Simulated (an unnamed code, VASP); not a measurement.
## VN: VASP beside the unnamed code

```
CELL_PARAMETERS angstrom
0.00000 2.06400 2.06400
2.06400 0.00000 2.06400
2.06400 2.06400 0.00000
ATOMIC_POSITIONS crystal
V 0.00000 0.00000 0.00000
N 0.50000 0.50000 0.50000
```

Alike in both runs: task electric field gradients; functional PBEsol; k mesh 19 × 19 × 19; occupations fermi-dirac, width 0.05 eV; collinear spin.

|  | VASP | unnamed code |
| --- | --- | --- |
| version | VASP 6.6.1 | unnamed code |
| potentials or method | VASP PAW PBE potentials, release 64 (V_sv, N) | plane-wave PAW, scalar-relativistic |
| plane-wave cutoff (eV) | 520 | 420 |
| valence electrons in the cell | 18 | 18 |

|  | VASP | unnamed code | unnamed code less VASP |
| --- | --- | --- | --- |
| pressure (GPa) | -12.0 | -12.6 | -0.64 |
| net moment per atom (μB) | 0.00 | 0.00 | 0.000 |

VASP's potentials were made for PBE, not for PBEsol. The functional is the same, so the differences come from potentials, cutoffs and numerics. The unnamed code's warnings: seeded moment not kept.

Run times:

|  | VASP | unnamed code |
| --- | --- | --- |
| wall time | not given | 15 s |
| run on | 1 core | 1 thread |
| processor | virtual AMD Turin | Intel Xeon Platinum 8259CL (Skylake/Cascade Lake) |
| launch command | `mpirun -np 1 vasp_std > vasp.out` | `dft run input.yaml --threads 1 --pin off --max-ram 3072MiB --backend cpu --events-out ev --progress --plain --runs-dir out` |

Each time is that of a single run on a host shared with other jobs, which can slow it. A run may also have computed things that aren't shown. The unnamed code was a development build. These times show the scale of the cost.
